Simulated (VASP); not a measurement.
The system is HfN.

```
Hf N
1.0
     0.00000    2.25586    2.25586
     2.25586    0.00000    2.25586
     2.25586    2.25586    0.00000
Hf N
1 1
Direct
  0.00000 0.00000 0.00000
  0.50000 0.50000 0.50000
```

| Quantity | Value |
| --- | --- |
| Program | VASP 6.6.1 |
| Task | relaxation of cell and atoms |
| Functional | LDA |
| Potentials or basis | VASP PAW LDA potentials, release 64 (Hf_pv, N) |
| Cutoff | 600 eV |
| k mesh | 16 × 16 × 16 |
| Occupations | gaussian, width 0.1 eV |
| Spin | no spin polarisation |

At the start: pressure -9.6 GPa; volume 11.48 Å³/atom.

Task: Where does the relaxation end?

Result: Over 4 steps the energy falls by 11.6 meV/atom and the volume is 11.10 Å³/atom (-3.3 %); space group Fm-3m (No. 225, to 0.1 Å) before and after.

The path:
| step | energy change (eV) | largest force (eV/Å) | pressure (GPa) | volume (Å³) |
| --- | --- | --- | --- | --- |
| 1 | 0.0000 | 0.0000 | -9.58 | 22.96 |
| 2 | 0.0797 | 0.0000 | 24.12 | 20.75 |
| 3 | -0.0232 | 0.0000 | -0.24 | 22.22 |
| 4 | -0.0232 | 0.0000 | -0.02 | 22.21 |

Final structure:
```yaml
crystal:
  lattice:
    - [0.00000, 2.23091, 2.23091]
    - [2.23091, 0.00000, 2.23091]
    - [2.23091, 2.23091, 0.00000]
  atoms:
    - { symbol: Hf, position: [0.00000, 0.00000, 0.00000] }
    - { symbol: N, position: [0.50000, 0.50000, 0.50000] }
```

Caveat: an odd number of electrons without spin polarisation forces a metal; a magnetic or distorted state may lie lower.

Run time: the LDA cell relaxation behind this (2 atoms in its input) took 2.1 min of wall time on one MPI rank of Intel Xeon 8481C. Command: `mpirun -np 1 vasp_std > vasp.out`. The host was shared with other jobs.
